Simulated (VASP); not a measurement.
Crystal: ZrC.

```xyz
2
Lattice="0.0000 2.3350 2.3350 2.3350 0.0000 2.3350 2.3350 2.3350 0.0000" Properties=species:S:1:pos:R:3 pbc="T T T"
Zr    0.0000    0.0000    0.0000
C     2.3350    2.3350    2.3350
```

```yaml
Program: VASP 6.6.1
Task: relaxation of cell and atoms
Functional: PBE
Potentials_or_basis: VASP PAW PBE potentials, release 64 (Zr_sv, C)
Cutoff: 600 eV
k_mesh: 16 × 16 × 16
Occupations: gaussian, width 0.1 eV
Spin: no spin polarisation
```

At the start: pressure 6.0 GPa; volume 12.73 Å³/atom.

Problem. How do energy, volume and symmetry change on relaxing?

Solution. Over 17 steps the energy falls by 6.0 meV/atom and the volume is 13.06 Å³/atom (+2.6 %); space group Fm-3m (No. 225, to 0.1 Å) before and after.

Step by step:
| step | energy change (eV) | largest force (eV/Å) | pressure (GPa) | volume (Å³) |
| --- | --- | --- | --- | --- |
| 1 | 0.0000 | 0.0000 | 5.95 | 25.46 |
| 2 | 0.0193 | 0.0000 | -8.58 | 27.24 |
| 3 | -0.0119 | 0.0000 | -0.06 | 26.13 |
| 4 | -0.0119 | 0.0000 | 0.05 | 26.11 |
| 5 | -0.0119 | 0.0000 | 0.05 | 26.11 |
| 6 | -0.0119 | 0.0000 | 0.05 | 26.11 |
| 7 | -0.0119 | 0.0000 | 0.05 | 26.11 |
| 8 | -0.0119 | 0.0000 | 0.05 | 26.11 |
| 9 | -0.0119 | 0.0000 | 0.05 | 26.11 |
| 10 | -0.0119 | 0.0000 | 0.05 | 26.11 |
| 11 | -0.0119 | 0.0000 | 0.05 | 26.11 |
| 12 | -0.0119 | 0.0000 | 0.05 | 26.11 |
| 13 | -0.0119 | 0.0000 | 0.05 | 26.11 |
| 14 | -0.0119 | 0.0000 | 0.04 | 26.11 |
| 15 | -0.0119 | 0.0000 | 0.04 | 26.11 |
| 16 | -0.0119 | 0.0000 | 0.03 | 26.12 |
| 17 | -0.0119 | 0.0000 | 0.01 | 26.12 |

Final structure:
```
Zr C
1.0
     0.00000    2.35492    2.35492
     2.35492    0.00000    2.35492
     2.35492    2.35492    0.00000
Zr C
1 1
Direct
  0.00000 0.00000 0.00000
  0.50000 0.50000 0.50000
```

Run time: the PBE cell relaxation behind this (2 atoms in its input) needed 9.5 min on one MPI rank of Intel Xeon (Emerald Rapids). The command was `mpirun -np 1 vasp_std > vasp.out`. The host was shared with other jobs, which can slow a run.
